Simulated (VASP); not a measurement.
# Si (a cell with a defect) in VASP: single point with PBE+D3(BJ)

Aim: the single point of Si (a cell with a defect) with PBE+D3(BJ).

Program: VASP 6.6.1. These are calculated values, not measurements. Logs are shortened: lines on timing, memory, paths and dates and some standing lists are left out, and cuts for length are marked.

### 1 The cell of the first run

The cell holds a defect, 17 atoms: a = 7.679 Å, b = 7.679 Å, c = 7.679 Å, α = 60.00°, β = 60.00°, γ = 60.00°.

### 2 Single point, PBE+D3(BJ)

INCAR

```
ALGO = Normal ; EDIFF = 1E-6
ENCUT = 400 ; GGA = PE
GGA_COMPAT = False ; ISIF = 2
ISMEAR = 0 ; IVDW = 12
LASPH = True ; LCHARG = False
LREAL = False ; LWAVE = False
NBANDS = 48 ; NELM = 120
PREC = Accurate ; SIGMA = 0.02
```

KPOINTS

```
k-points
0
Gamma
  2 2 2
```

POSCAR

```
Si
1.0
    0.0000000000      5.4300000000      5.4300000000
    5.4300000000      0.0000000000      5.4300000000
    5.4300000000      5.4300000000      0.0000000000
Si
17
Direct
    0.0173709945      0.0183116943      0.0179059853
    0.1443369245      0.1433592081      0.1434857274
   -0.0016237569     -0.0020736648      0.5122773481
    0.1163970534      0.1129502762      0.6511160221
   -0.0016858195      0.5120917127     -0.0022176796
    0.1155086556      0.6517497238      0.1127666667
   -0.0230427256      0.5082777164      0.5073976059
    0.1126422652      0.6260531308      0.6259216390
    0.5133034070     -0.0017450276     -0.0018161142
    0.6498679558      0.1155952118      0.1162915285
    0.5088742173     -0.0252764273      0.5106992634
    0.6264866483      0.1133809392      0.6262973297
    0.5080237569      0.5107381215     -0.0248944751
    0.6264262431      0.6263575506      0.1129881215
    0.4820573665      0.4826052486      0.4822663904
    0.6088720074      0.6074581952      0.6076401473
    0.3111755064      0.3111104972      0.3109627993
```

Potentials or basis: VASP PAW PBE potentials, release 64 (Si).

On the command line:

```sh
cat potpaw_PBE.64/Si/POTCAR > POTCAR
mpirun -np 1 vasp_std > vasp.out
```

OUTCAR:

```text
EDIFF = 1E-6
   ENCUT = 400
   GGA = PE
   ISIF = 2
   ISMEAR = 0
   IVDW = 12
   LASPH = True
   LREAL = False
   NELM = 120
   PREC = Accurate
 IVDW          = 12

 ion  position               nearest neighbor table
   1  0.017  0.018  0.018-   6 2.32   4 2.32  10 2.33   2 2.37
   2  0.144  0.143  0.143-   5 2.33   3 2.33   9 2.33   1 2.37  17 3.15
   3  0.998  0.998  0.512-   2 2.33   4 2.33  12 2.33   8 2.34
   4  0.116  0.113  0.651-   1 2.32   3 2.33  17 2.40  11 2.46   7 2.48
   5  0.998  0.512  0.998-   2 2.33   6 2.33  14 2.33   8 2.34
   6  0.116  0.652  0.113-   1 2.32   5 2.33  17 2.41  13 2.46   7 2.48
   7  0.977  0.508  0.507-  16 2.33   8 2.33  17 2.38   6 2.48   4 2.48
   8  0.113  0.626  0.626-  15 2.33   7 2.33   5 2.34   3 2.34
   9  0.513  0.998  0.998-   2 2.33  10 2.33  12 2.34  14 2.34
  10  0.650  0.116  0.116-   1 2.33   9 2.33  17 2.39  11 2.48  13 2.48
  11  0.509  0.975  0.511-  16 2.32  12 2.33  17 2.40   4 2.46  10 2.48
  12  0.626  0.113  0.626-  15 2.33  11 2.33   3 2.33   9 2.34
  13  0.508  0.511  0.975-  16 2.33  14 2.33  17 2.40   6 2.46  10 2.48
  14  0.626  0.626  0.113-  15 2.33  13 2.33   5 2.33   9 2.34
  15  0.482  0.483  0.482-  12 2.33   8 2.33  14 2.33  16 2.36
  16  0.609  0.607  0.608-  11 2.32  13 2.33   7 2.33  15 2.36
  17  0.311  0.311  0.311-   7 2.38  10 2.39  13 2.40   4 2.40  11 2.40   6 2.41   2 3.15

  LATTYP: Found a face centered cubic cell.
 ALAT       =    10.8600000000

  Lattice vectors:

 A1 = (   0.0000000000,   5.4300000000,   5.4300000000)
 A2 = (   5.4300000000,   0.0000000000,   5.4300000000)
 A3 = (   5.4300000000,   5.4300000000,   0.0000000000)

Analysis of symmetry for initial positions (statically):
=====================================================================
 Subroutine PRICEL returns:
 Original cell was already a primitive cell.

 Routine SETGRP: Setting up the symmetry group for a
 face centered cubic supercell.

 Subroutine GETGRP returns: Found  1 space group operations
 (whereof  1 operations were pure point group operations)
 out of a pool of 48 trial point group operations.

The static configuration has the point symmetry C_1 .

Analysis of symmetry for dynamics (positions and initial velocities):
=====================================================================
 Subroutine PRICEL returns:
 Original cell was already a primitive cell.

 Routine SETGRP: Setting up the symmetry group for a
 face centered cubic supercell.

 Subroutine GETGRP returns: Found  1 space group operations
 (whereof  1 operations were pure point group operations)
 out of a pool of 48 trial point group operations.

The dynamic configuration has the point symmetry C_1 .

 Subroutine INISYM returns: Found  1 space group operations
 (whereof  1 operations are pure point group operations),
 and found     1 'primitive' translations

----------------------------------------------------------------------------------------

                                     Primitive cell

  volume of cell :     320.2060

  direct lattice vectors                    reciprocal lattice vectors
     0.000000000  5.430000000  5.430000000    -0.092081031  0.092081031  0.092081031
     5.430000000  0.000000000  5.430000000     0.092081031 -0.092081031  0.092081031
     5.430000000  5.430000000  0.000000000     0.092081031  0.092081031 -0.092081031

  length of vectors
     7.679179644  7.679179644  7.679179644     0.159489025  0.159489025  0.159489025

  position of ions in fractional coordinates (direct lattice)
     0.017370994  0.018311694  0.017905985
     0.144336925  0.143359208  0.143485727
     0.998376243  0.997926335  0.512277348
     0.116397053  0.112950276  0.651116022
     0.998314181  0.512091713  0.997782320
     0.115508656  0.651749724  0.112766667
[... 9 lines left out ...]
     0.608872007  0.607458195  0.607640147
     0.311175506  0.311110497  0.310962799

  ion indices of the primitive-cell ions
   primitive index   ion index
                 1           1
                 2           2
                 3           3
                 4           4
                 5           5
                 6           6
[... 9 lines left out ...]
                16          16
                17          17

----------------------------------------------------------------------------------------

 KPOINTS: k-points

Automatic generation of k-mesh.
 Grid dimensions read from file:
 generate k-points for:    2    2    2

 Generating k-lattice:

  Cartesian coordinates                     Fractional coordinates (reciprocal lattice)
    -0.046040516  0.046040516  0.046040516     0.500000000  0.000000000  0.000000000
     0.046040516 -0.046040516  0.046040516     0.000000000  0.500000000  0.000000000
     0.046040516  0.046040516 -0.046040516     0.000000000  0.000000000  0.500000000

  Length of vectors
     0.079744512  0.079744512  0.079744512

  Shift w.r.t. Gamma in fractional coordinates (k-lattice)
     0.000000000  0.000000000  0.000000000

 Subroutine IBZKPT returns following result:
 ===========================================

 Found      8 irreducible k-points:

 Following reciprocal coordinates:
            Coordinates               Weight
  0.000000  0.000000  0.000000      1.000000
  0.500000  0.000000  0.000000      1.000000
  0.000000  0.500000  0.000000      1.000000
  0.000000  0.000000  0.500000      1.000000
  0.500000  0.500000  0.500000      1.000000
  0.500000  0.500000  0.000000      1.000000
  0.000000  0.500000  0.500000      1.000000
  0.500000  0.000000  0.500000      1.000000
   k-points           NKPTS =      8   k-points in BZ     NKDIM =      8   number of bands    NBANDS=     48
   number of dos      NEDOS =    301   number of ions     NIONS =     17
   total plane-waves  NPLWV = 125000
   dimension x,y,z NGX =    50 NGY =   50 NGZ =   50
   dimension x,y,z NGXF=   100 NGYF=  100 NGZF=  100
   ions per type =              17
   NGX,Y,Z   is equivalent  to a cutoff of  10.82, 10.82, 10.82 a.u.
   NGXF,Y,Z  is equivalent  to a cutoff of  21.65, 21.65, 21.65 a.u.
 SYSTEM =  unknown system
   PREC   = accura    normal or accurate (medium, high low for compatibility)
   ISTART =      0    job   : 0-new  1-cont  2-samecut
   ICHARG =      2    charge: 1-file 2-atom 10-const
   ISPIN  =      1    spin polarized calculation?
   LNONCOLLINEAR =      F non collinear calculations
   LSORBIT =      F    spin-orbit coupling
   LASPH  =      T    aspherical Exc in radial PAW
   ENCUT  =  400.0 eV  29.40 Ry    5.42 a.u.  12.52 12.52 12.52*2*pi/ulx,y,z
   NELM   =    120;   NELMIN=  2; NELMDL= -5     # of ELM steps
   EDIFF  = 0.1E-05   stopping-criterion for ELM
   LREAL  =      F    real-space projection
   EDIFFG = 0.1E-04   stopping-criterion for IOM
   NSW    =      0    number of steps for IOM
   IBRION =     -1    ionic relax: 0-MD 1-quasi-New 2-CG
   NFREE  =      0    steps in history (QN), initial steepest desc. (CG)
   ISIF   =      2    stress and relaxation
   ISYM   =      2    0-nonsym 1-usesym 2-fastsym
   POTIM  = 0.5000    time-step for ionic-motion
   TEBEG  =    0.0;   TEEND  =   0.0 temperature during run
   PSTRESS=    0.0 pullay stress
   NELECT =      68.0000    total number of electrons
   NUPDOWN=      -1.0000    fix difference up-down
   EMIN   =  10.00;   EMAX   =-10.00  energy-range for DOS
   EFERMI =   0.00;   METHOD = LEGACY
   ISMEAR =     0;   SIGMA  =   0.02  broadening in eV -4-tet -1-fermi 0-gaus
   EFERMI_NEDOS =   21; number of points for ismear=-14 and -15
   IALGO  =     38    algorithm
   IMIX   =      4    mixing-type and parameters
     AMIX     =   0.40;   BMIX     =  1.00
     AMIX_MAG =   1.60;   BMIX_MAG =  1.00
  volume/ion in A,a.u.               =      18.84       127.11
  Fermi-wavevector in a.u.,A,eV,Ry     =   0.976715  1.845724 12.979587  0.953973
  Thomas-Fermi vector in A             =   2.107356
   LORBIT       =      0    0 simple, 1 ext, 2 COOP (PROOUT), +10 PAW based schemes
   GGA     = PE    functional components
   LHFCALC =     F    Hartree Fock is set to
   AEXX    =    0.0000 exact exchange contribution
   IVDW    =    12    specifies the selected vdW correction
   LEPSILON=     F    determine dielectric tensor
   LRPA    =     F    only Hartree local field effects (RPA)
 non-spin polarized calculation
 Gauss-broadening in eV      SIGMA  =   0.02
  energy-cutoff  :      400.00
  volume of cell :      320.21
 maximum number of plane-waves:      5817
   NGX = 25   NGY = 25   NGZ = 25

 number of electron      68.0000000 magnetization

 Free energy of the ion-electron system (eV)
  ---------------------------------------------------
  ext. energy  EPLUGINS =         0.00000000
  ---------------------------------------------------
  free energy    TOTEN  =       -87.66865892 eV

  energy without entropy =      -87.66587376  energy(sigma->0) =      -87.66726634

 E-fermi :   6.7210     XC(G=0):  -9.6913

 val. band max:        6.7185547799   @ k =   0.0000   0.0000   0.0000
 cond. band min:       6.7234935162   @ k =   0.5000   0.5000   0.5000
 fundamental gap:      0.0049387363
 Fermi energy:         6.7210142100

 k-point     1 :       0.0000    0.0000    0.0000
  band No.  band energies     occupation
      1      -6.2165      2.00000
      2      -3.8918      2.00000
      3      -3.6357      2.00000
      4      -3.6218      2.00000
      5      -3.3949      2.00000
      6      -2.5362      2.00000
[... 38 lines left out ...]
     45       8.7569      0.00000
     46       8.8257      0.00000

 k-point     2 :       0.5000    0.0000    0.0000
  band No.  band energies     occupation
      1      -5.7415      2.00000
      2      -4.9946      2.00000
      3      -3.6132      2.00000
      4      -3.4418      2.00000
      5      -3.1826      2.00000
      6      -3.0340      2.00000
[... 286 lines left out ...]
 k-point     8 :       0.5000    0.0000    0.5000
  band No.  band energies     occupation
      1      -5.6067      2.00000
      2      -4.7132      2.00000
      3      -4.0628      2.00000
      4      -3.8742      2.00000
      5      -3.7984      2.00000
      6      -3.6240      2.00000
[... 38 lines left out ...]
     45      10.4136      0.00000
     46      10.4394      0.00000
 [bands above 46 left out]

------------------------ aborting loop because EDIFF is reached ----------------------------------------

 Edisp (eV)   -5.64870

 E8    (eV) :    -2.3373

  FORCE on cell =-STRESS in cart. coord.  units (eV):
  Direction    XX          YY          ZZ          XY          YZ          ZX
  --------------------------------------------------------------------------------------
  -------------------------------------------------------------------------------------
  Total       3.72650     3.71034     3.71198    -0.87652    -0.94486    -0.85330
  in kB      18.64587    18.56501    18.57318    -4.38573    -4.72767    -4.26956
  external pressure =       18.59 kB  Pullay stress =        0.00 kB

 VOLUME and BASIS-vectors are now :
 -----------------------------------------------------------------------------
  energy-cutoff  :      400.00
  volume of cell :      320.21
      direct lattice vectors                 reciprocal lattice vectors
     0.000000000  5.430000000  5.430000000    -0.092081031  0.092081031  0.092081031
     5.430000000  0.000000000  5.430000000     0.092081031 -0.092081031  0.092081031
     5.430000000  5.430000000  0.000000000     0.092081031  0.092081031 -0.092081031

 POSITION                                       TOTAL-FORCE (eV/Angst)
 -----------------------------------------------------------------------------------
      0.19666      0.19155      0.19376        -0.001615     -0.004731     -0.003958
      1.55757      1.56288      1.56219         0.002515      0.002505      0.002970
      8.20041      8.20285     10.83992         0.008501      0.007997     -0.014828
      4.14888      4.16760      1.24536         0.003616     -0.012665      0.013043
      8.19862     10.83880      8.20150         0.009055     -0.014655      0.008199
      4.15132      1.23954      4.16621        -0.000884      0.016212     -0.012714
[... 9 lines left out ...]
      6.59798      6.60566      6.60467        -0.008586     -0.007818     -0.007941
      3.37786      3.37821      3.37901        -0.004419     -0.003583     -0.003988
 -----------------------------------------------------------------------------------
    total drift:                               -0.000119      0.000015     -0.000027

  FREE ENERGIE OF THE ION-ELECTRON SYSTEM (eV)
  ---------------------------------------------------
  free  energy   TOTEN  =       -93.3173608759 eV

  energy  without entropy=      -93.3145757182  energy(sigma->0) =      -93.31596830
```

It took 2.3 min on 1 thread of Intel Xeon 8481C, shared host; peak memory 0.34 GiB.

What came out:

- Free energy: -93.3174 eV
- Pressure: 1.9 GPa
- Largest force: 0.022 eV/Å
- Band gap on the k mesh: zero (filled and empty bands overlap)
- Dispersion energy per atom: -0.332 eV

Forces on the atoms (eV/Å):
```
Si  -0.002 -0.005 -0.004
Si   0.003  0.003  0.003
Si   0.009  0.008 -0.015
Si   0.004 -0.013  0.013
Si   0.009 -0.015  0.008
Si  -0.001  0.016 -0.013
Si   0.003  0.008  0.004
Si   0.004 -0.007 -0.007
Si  -0.016  0.007  0.007
Si   0.003 -0.001  0.004
Si   0.008 -0.009  0.019
Si  -0.008  0.002 -0.008
Si   0.004  0.019 -0.006
Si  -0.008 -0.008  0.003
Si   0.003  0.005  0.004
Si  -0.009 -0.008 -0.008
Si  -0.004 -0.004 -0.004
```

Caveat: the k points lie up to 0.50 Å⁻¹ apart.
